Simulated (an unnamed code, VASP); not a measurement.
**One calculation of Rh, two programs**

```
CELL_PARAMETERS angstrom
2.77194 0.00000 0.00000
-1.38597 2.40057 0.00000
0.00000 0.00000 4.29563
ATOMIC_POSITIONS crystal
Rh 0.66667 0.33333 0.75000
Rh 0.33333 0.66667 0.25000
```

Change from the starting cell: strain +0.015 along x and y, -0.030 along z, atoms carried along.

Alike in both runs: task single point; functional r2SCAN; k mesh 18 × 18 × 12; occupations gaussian, width 0.15 eV; no spin polarisation.

```csv
,VASP,unnamed code
version,VASP 6.6.1,unnamed code
potentials or method,"VASP PAW PBE potentials, release 64 (Rh_pv)","scalar-relativistic, plane waves, PAW"
plane-wave cutoff (eV),520,500
valence electrons in the cell,30,34
```

The unnamed code gave:

```
gap on the k mesh at the Fermi level (eV)                     : none
pressure (GPa)                                                : -8.8
traceless stress, the component that is largest in VASP (GPa) : 5.59
```

**Question.** Which values does VASP return?

**Answer.** gap on the k mesh at the Fermi level (eV): none; pressure (GPa): -7.8; traceless stress, the component that is largest in VASP (GPa): 5.74.

VASP's potentials were made for PBE, not for r2SCAN. A gap of «none» marks a metal or a gap that the smearing closes. With one functional, cell and mesh, what is left measures potentials, basis and numerics. VASP's potentials hold 30 valence electrons a cell and the unnamed code's 34, so a difference there can come from the potentials and not from the codes.

Run times:

- unnamed code: 28 s of wall time on 1 thread of an Intel Xeon at 2.5 GHz (Skylake/Cascade Lake), started by `dft run input.yaml --threads 1 --pin off --max-ram 2560MiB --backend cpu --events-out ev --progress --plain --runs-dir out`.

Each run was timed once on a shared host, so it is rough. A time includes anything else that the run computed. The unnamed code was a development build.
